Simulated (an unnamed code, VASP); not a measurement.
# Two plane-wave programs on Al2Au

```
Al Au
1.0
     0.00000    3.00000    3.00000
     3.00000    0.00000    3.00000
     3.00000    3.00000    0.00000
Al Au
2 1
Direct
  0.25000 0.25000 0.25000
  0.75000 0.75000 0.75000
  0.00000 0.00000 0.00000
```

Alike in both runs: task single point; functional PBE; k mesh 10 × 10 × 10; occupations gaussian, width 0.1 eV; no spin polarisation.

|  | VASP | unnamed code |
| --- | --- | --- |
| version | VASP 6.6.1 | unnamed code |
| potentials or method | VASP PAW PBE potentials, release 64 (Al, Au) | scalar-relativistic, plane waves, PAW |
| plane-wave cutoff (eV) | 500 | 520 |
| valence electrons in the cell | 17 | 25 |

The unnamed code gave:

| Quantity | Value |
| --- | --- |
| gap on the k mesh at the Fermi level (eV) | none |
| pressure (GPa) | 3.5 |

Problem. Which values does VASP return?

Solution. gap on the k mesh at the Fermi level (eV): none; pressure (GPa): 3.2.

A gap of «none» marks a metal or a gap that the smearing closes. VASP's potentials hold 17 valence electrons a cell and the unnamed code's 25, so a difference there can come from the potentials and not from the codes.

Spin-orbit coupling is off throughout.

How long it took:

|  | VASP | unnamed code |
| --- | --- | --- |
| wall time | not given | 2.9 s |
| run on | 1 core | 1 thread |
| processor | Intel Xeon 8481C | Arm Neoverse V2 |
| launch command | `mpirun -np 1 vasp_std > vasp.out` | `dft run input.yaml --threads 1 --pin off --max-ram 3072MiB --backend cpu --events-out ev --progress --plain --runs-dir out` |

Each time is that of a single run on a host shared with other jobs, which can slow it. A time includes anything else that the run computed. The unnamed code was a development build. These times show the scale of the cost.
